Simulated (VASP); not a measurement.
WSe2: single point with PBEsol

System: WSe2, a slab with vacuum.

```
W Se
1.0
     3.31794    0.00000    0.00000
    -1.65897    2.87342    0.00000
     0.00000    0.00000   16.65814
W Se
1 2
Direct
  0.01345 0.02691 0.00000
  0.31767 0.63535 0.09979
  0.31767 0.63535 0.90021
```

This cell differs from its parent crystal: atoms displaced along a vibrational mode.

| Item | Value |
| --- | --- |
| Program | VASP 6.6.1 |
| Task | single point |
| Functional | PBEsol |
| Potentials or basis | VASP PAW PBE potentials, release 64 (W_sv, Se) |
| Cutoff | 520 eV |
| k mesh | 12 × 12 × 2 |
| Occupations | gaussian, width 0.05 eV |
| Spin | no spin polarisation |
| Dipole correction | no |
| Further INCAR settings | ALGO = Normal; EDIFF = 1e-06; NBANDS = 20 |

```yaml
Largest_force: 3.162 eV/Å
Band_gap_on_the_k_mesh: 1.49 eV
```

Forces on the atoms (eV/Å):
```
W    0.000 -3.162  0.000
Se   0.000  1.581  0.254
Se   0.000  1.581 -0.254
```

Levels at points of the mesh, in eV from the valence-band top:
```
           k point  band 11  band 12  band 13  band 14  band 15  band 16
(0.00, 0.00, 0.00)    -1.74    -0.63    -0.35     2.07     2.56     3.41
(0.50, 0.00, 0.00)    -1.92    -1.48    -0.38     2.32     2.73     3.05
(0.00, 0.50, 0.00)    -2.43    -1.30    -0.92     2.18     2.68     4.16
(0.00, 0.00, 0.50)    -1.74    -0.63    -0.35     2.07     2.56     3.41
(0.50, 0.00, 0.50)    -1.92    -1.48    -0.38     2.32     2.73     3.05
(0.00, 0.50, 0.50)    -2.43    -1.30    -0.92     2.18     2.68     4.16
```

Run time: 13 min on 1 thread of AMD EPYC 7R13 (shared host), peak memory 0.48 GiB.

Caveat: the cell differs from its parent crystal (atoms displaced along a vibrational mode); there is no dipole correction, which matters where the two faces differ; the PAW data sets were made with another functional, which shifts forces and pressure a little; spin-orbit coupling is left out, which moves the levels of the heavy elements.
